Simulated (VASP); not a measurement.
**CoO: single point with PBEsol**

The system is CoO.

```
CELL_PARAMETERS angstrom
0.00000 2.17448 2.17448
4.34896 2.17448 2.17448
4.34896 4.34896 0.00000
ATOMIC_POSITIONS crystal
Co 0.00000 0.00000 0.00000
Co 0.00000 0.00000 0.50000
O 0.25000 0.25000 0.00000
O 0.25000 0.25000 0.50000
```

```json
{"Program": "VASP 6.6.1", "Task": "single point", "Functional": "PBEsol", "Potentials or basis": "VASP PAW PBE potentials, release 64 (Co, O)", "Cutoff": "520 eV", "k mesh": "16 × 16 × 8", "Occupations": "gaussian, width 0.1 eV", "Spin": "collinear spin, antiferromagnetic start", "Starting moments": "[3.0, -3.0, 0.0, 0.0] μB", "Dipole correction": "no", "Further INCAR settings": "ALGO = Normal; EDIFF = 1e-06; NBANDS = 27"}
```

```yaml
Pressure: 4.4 GPa
Band_gap_on_the_k_mesh: zero (filled and empty bands overlap)
Net_moment: 0.00 μB per cell
Site_moments: Co +1.90, -1.90; O +0.00 μB
Valence_electrons_inside_the_program's_atomic_spheres: Co 8.25; O 5.00
```

Stress tensor (GPa, compression positive):
```
2.65 0.00 0.00
0.00 5.32 0.00
0.00 0.00 5.32
```

Levels at points of the mesh, in eV from the Fermi level:
Spin up:
```csv
k point,band 12,band 13,band 14,band 15,band 16,band 17,band 18,band 19
"(0.00, 0.00, 0.00)",-1.02,-1.02,-0.84,-0.61,0.17,1.47,1.78,1.78
"(0.50, 0.00, 0.00)",-1.43,-1.37,-0.72,-0.13,0.50,0.95,1.23,5.84
"(0.50, 0.50, 0.00)",-1.84,-1.68,-0.56,-0.47,-0.32,-0.32,0.36,5.71
"(0.00, 0.00, 0.50)",-1.91,-1.44,-0.64,0.24,0.29,0.32,1.36,5.66
"(0.50, 0.00, 0.50)",-1.85,-1.82,-0.46,-0.34,-0.34,0.12,0.54,7.40
"(0.00, 0.50, 0.50)",-0.88,-0.47,-0.47,0.17,1.11,1.40,1.40,3.08
```
Spin down:
```
           k point  band 11  band 12  band 13  band 14  band 15  band 16  band 17  band 18  band 19  band 20
(0.00, 0.00, 0.00)    -2.02    -1.02    -1.02    -0.84    -0.61     0.17     1.47     1.78     1.78     5.72
(0.50, 0.00, 0.00)    -2.02    -1.43    -1.37    -0.72    -0.13     0.50     0.95     1.23     5.84     6.09
(0.50, 0.50, 0.00)    -1.88    -1.84    -1.68    -0.56    -0.47    -0.32    -0.32     0.36     5.71     5.71
(0.00, 0.00, 0.50)    -1.93    -1.91    -1.44    -0.64     0.24     0.29     0.32     1.36     5.66     5.86
(0.50, 0.00, 0.50)    -2.68    -1.85    -1.82    -0.46    -0.34    -0.34     0.12     0.54     7.40     7.40
(0.00, 0.50, 0.50)    -2.20    -0.88    -0.47    -0.47     0.17     1.11     1.40     1.40     3.08     3.14
```

It took 19 min on 1 thread of Intel Xeon 8259CL, on a shared host, peak memory 0.48 GiB.

Caveat: the cell stands under pressure; the PAW data sets were made with another functional, which shifts forces and pressure a little; semilocal functionals often make such compounds metallic where correlation or magnetic order opens a gap, which also shifts bond lengths. With open d or f shells a metallic result of PBEsol can be an artefact of self-interaction; +U or a hybrid may open a gap.
